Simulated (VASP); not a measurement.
# Mg (Fm-3m) in VASP: notebook, part 2 of 2

VASP 6.6.1. The steps go on from the part before.

## (3) Single point, r2SCAN

This run uses another cell than the first one, of 22.72 Å³/atom, 1.049 times its volume.

The input, POSCAR:

```
Mg
1.0
    0.0000000000      2.2480938116      2.2480938116
    2.2480938116      0.0000000000      2.2480938116
    2.2480938116      2.2480938116      0.0000000000
Mg
1
Direct
    0.0000000000      0.0000000000      0.0000000000
```

The input, INCAR.step1:

```
SYSTEM = Mg
PREC     = Accurate       ! precision mode
ENCUT    = 520            ! plane-wave cutoff, eV
ISMEAR   = 0              ! smearing method
SIGMA    = 0.1            ! smearing width, eV
LREAL    = .False.        ! projectors in reciprocal space
LASPH    = .True.         ! aspherical terms in the spheres
NELM     = 60             ! most SCF steps
NBANDS   = 7              ! bands
GGA      = PE             ! functional
ALGO     = Normal         ! electronic algorithm
EDIFF    = 1E-4           ! SCF threshold, eV
LWAVE    = .True.         ! write WAVECAR
LCHARG   = .False.        ! write CHGCAR
```

The input, INCAR.step2:

```
SYSTEM = Mg
PREC     = Accurate       ! precision mode
ENCUT    = 520            ! plane-wave cutoff, eV
EDIFF    = 1E-7           ! SCF threshold, eV
ISMEAR   = 0              ! smearing method
SIGMA    = 0.1            ! smearing width, eV
LREAL    = .False.        ! projectors in reciprocal space
LASPH    = .True.         ! aspherical terms in the spheres
NELM     = 60             ! most SCF steps
ALGO     = Normal         ! electronic algorithm
ISIF     = 2              ! what is computed and relaxed
LWAVE    = .False.        ! write WAVECAR
LCHARG   = .False.        ! write CHGCAR
METAGGA  = R2SCAN         ! meta-GGA
LMIXTAU  = .True.       
NBANDS   = 7              ! bands
ISTART   = 1
```

The input, KPOINTS:

```
regular mesh
0
Gamma
  16 16 16
  0 0 0
```

Potentials or basis: VASP PAW PBE potentials, release 64 (Mg).

On the command line:

```bash
$ cat potpaw_PBE.64/Mg/POTCAR > POTCAR
$ cp INCAR.step1 INCAR
$ mpirun -np 1 vasp_std > vasp.out
$ cp INCAR.step2 INCAR
$ mpirun -np 1 vasp_std > vasp.out
```

OUTCAR:

```text
SYSTEM = Mg
   PREC = Accurate
   ENCUT = 520
   EDIFF = 1E-7
   ISMEAR = 0
   LREAL = .False.
   LASPH = .True.
   NELM = 60
   ISIF = 2
   METAGGA = R2SCAN
   ISTART = 1

 ion  position               nearest neighbor table
   1  0.000  0.000  0.000-

  LATTYP: Found a face centered cubic cell.
 ALAT       =     4.4961876232

  Lattice vectors:

 A1 = (   0.0000000000,   2.2480938116,   2.2480938116)
 A2 = (   2.2480938116,   0.0000000000,   2.2480938116)
 A3 = (   2.2480938116,   2.2480938116,   0.0000000000)

[... 410 lines left out ...]
  band No.  band energies     occupation
      1      -4.4900      2.00000
      2      13.4619      0.00000
      3      14.3961      0.00000
      4      16.1849      0.00000
      5      18.4207      0.00000
      6      18.5069      0.00000
      7      19.1951      0.00000

 [... further k-points ...]
[... 5 lines left out ...]
  --------------------------------------------------------------------------------------
  -------------------------------------------------------------------------------------
  Total       -0.0358473     -0.0358473     -0.0358473      0.0000000     -0.0000000     -0.0000000
  in kB       -2.5275175     -2.5275175     -2.5275175      0.0000000     -0.0000000     -0.0000000
  external PRESSURE =      -2.5275175 kB  Pullay stress =       0.0000000 kB

 VOLUME and BASIS-vectors are now :
 -----------------------------------------------------------------------------
  energy-cutoff  :      520.00
  volume of cell :       22.72
      direct lattice vectors                 reciprocal lattice vectors
     0.000000000  2.248093812  2.248093812    -0.222410647  0.222410647  0.222410647
     2.248093812  0.000000000  2.248093812     0.222410647 -0.222410647  0.222410647
     2.248093812  2.248093812  0.000000000     0.222410647  0.222410647 -0.222410647

 POSITION                                       TOTAL-FORCE (eV/Angst)
 -----------------------------------------------------------------------------------
      0.00000      0.00000      0.00000         0.000000      0.000000      0.000000
 -----------------------------------------------------------------------------------
    total drift:                                0.000000     -0.000000     -0.000000

  FREE ENERGIE OF THE ION-ELECTRON SYSTEM (eV)
  ---------------------------------------------------
  free  energy   TOTEN  =        -4.1292005843 eV

  energy  without entropy=       -4.1262305116  energy(sigma->0) =       -4.12771555
```

OSZICAR.step1:

```text
N       E                     dE             d eps       ncg     rms          rms(c)
DAV:   1    -0.716779398191E+00   -0.71678E+00   -0.77198E+02  2149   0.192E+02
DAV:   2    -0.149660611130E+01   -0.77983E+00   -0.74736E+00  2604   0.117E+01
DAV:   3    -0.149969530997E+01   -0.30892E-02   -0.30883E-02  2716   0.855E-01
DAV:   4    -0.149970024420E+01   -0.49342E-05   -0.49342E-05  2989   0.238E-02
DAV:   5    -0.149970024531E+01   -0.11077E-08   -0.15143E-08  2688   0.382E-04    0.652E-01
DAV:   6    -0.149627512433E+01    0.34251E-02   -0.40546E-04  2513   0.123E-01    0.416E-01
DAV:   7    -0.149247820395E+01    0.37969E-02   -0.16608E-03  2464   0.215E-01    0.238E-02
DAV:   8    -0.149248435202E+01   -0.61481E-05   -0.89835E-06  2079   0.175E-02
   1 F= -.14924844E+01 E0= -.14910656E+01  d E =-.283753E-02
```

Run time: 63 s. Hardware: 1 thread of AMD EPYC 7R13 (Zen 3), shared host; peak memory 0.12 GiB.

Results:

| Property | Result |
| --- | --- |
| Free energy | -4.1292 eV |
| Pressure | -0.3 GPa |
| Band gap on the k mesh | zero (band 1 reaches 4.20 eV, above the bottom of band 2 at 1.44 eV) |

Caveat: the PAW data sets were made with another functional, which shifts forces and pressure a little.

## (4) Relaxation of cell and atoms, r2SCAN

The input, POSCAR:

```
Mg
1.0
    0.0000000000      2.2122725257      2.2122725257
    2.2122725257      0.0000000000      2.2122725257
    2.2122725257      2.2122725257      0.0000000000
Mg
1
Direct
    0.0000000000      0.0000000000      0.0000000000
```

The input, INCAR.step1:

```
  PREC = Accurate
  ENCUT = 600
  ISMEAR = 0
  SIGMA = 0.1
  LREAL = F
  LASPH = T
  NELM = 80
  GGA = PE
  ALGO = Normal
  EDIFF = 1E-4
  LWAVE = T
  LCHARG = F
```

The input, INCAR.step2:

```
  PREC = Accurate
  ENCUT = 600
  EDIFF = 1E-7
  ISMEAR = 0
  SIGMA = 0.1
  LREAL = F
  LASPH = T
  NELM = 80
  ALGO = Normal
  ISIF = 3
  LWAVE = F
  LCHARG = F
  METAGGA = R2SCAN
  LMIXTAU = T
  IBRION = 2
  NSW = 80
  EDIFFG = -0.01
  ISTART = 1
```

The input, KPOINTS:

```
Automatic mesh
0
Gamma
  16 16 16
```

On the command line:

```bash
$ cat potpaw_PBE.64/Mg/POTCAR > POTCAR
$ cp INCAR.step1 INCAR
$ mpirun -np 1 vasp_std > vasp.out
$ cp INCAR.step2 INCAR
$ mpirun -np 1 vasp_std > vasp.out
```

It took 3 min on 1 thread of AMD EPYC 7R13 (Zen 3), shared host; peak memory 0.15 GiB.

It converged, with:

| Quantity | Value |
| --- | --- |
| Free energy | -4.1294 eV |
| Relaxed volume | 22.59 Å³/atom |
| Relaxed cell | a = 3.173 Å, b = 3.173 Å, c = 3.173 Å, α = 60.00°, β = 60.00°, γ = 60.00° |
| Space group after relaxing (to 0.05 Å) | Fm-3m (No. 225) |
| Energy gained by relaxing | 4.9 meV/atom |
| Ionic steps | 3 |
| Pressure after relaxing | 0.0 GPa |
| Band gap on the k mesh | zero (band 1 reaches 4.23 eV, above the bottom of band 2 at 1.48 eV) |

Step by step:
```tsv
step	energy change (eV)	largest force (eV/Å)	pressure (GPa)	volume (Å³)
1	0.0000	0.0000	1.77	21.65
2	-0.0048	0.0000	0.29	22.41
3	-0.0049	0.0000	-0.02	22.59
```

Final structure:
```
Mg
1.0
     0.00000    2.24358    2.24358
     2.24358    0.00000    2.24358
     2.24358    2.24358    0.00000
Mg
1
Cartesian
  0.0000 0.0000 0.0000
```

Levels at points of the mesh, in eV from the Fermi level:
```csv
k point,band 1,band 2,band 3,band 4,band 5
"(0.00, 0.00, 0.00)",-7.44,13.31,13.31,13.31,15.65
"(0.50, 0.00, 0.00)",-1.94,-1.23,12.12,12.12,13.25
"(0.50, 0.50, 0.00)",-0.27,0.91,6.49,7.57,7.57
```

Caveat: the PAW data sets were made with another functional, which shifts forces and pressure a little.

## (5) Overview

```tsv
task	cell	k mesh	cutoff (eV)	gap on the mesh (eV)	pressure (GPa)
single point	a = 3.129 Å, angles 60.0°, 1 atom	8 × 8 × 8	520	none	1.8
single point	a = 3.179 Å, angles 60.0°, 1 atom	16 × 16 × 16	520	none	-0.3
relaxation of cell and atoms	relaxed from a = 3.129 Å, angles 60.0°, 1 atom	16 × 16 × 16	600	none	0.0
```

Alike in all rows: level r2SCAN; potentials or basis VASP PAW PBE potentials, release 64 (Mg); no spin polarisation; smearing gaussian 0.1 eV.

Caveats: the PAW data sets were made with another functional, which shifts forces and pressure a little.

Total energies depend on the potentials used, so only differences within one code and one set of settings carry meaning.
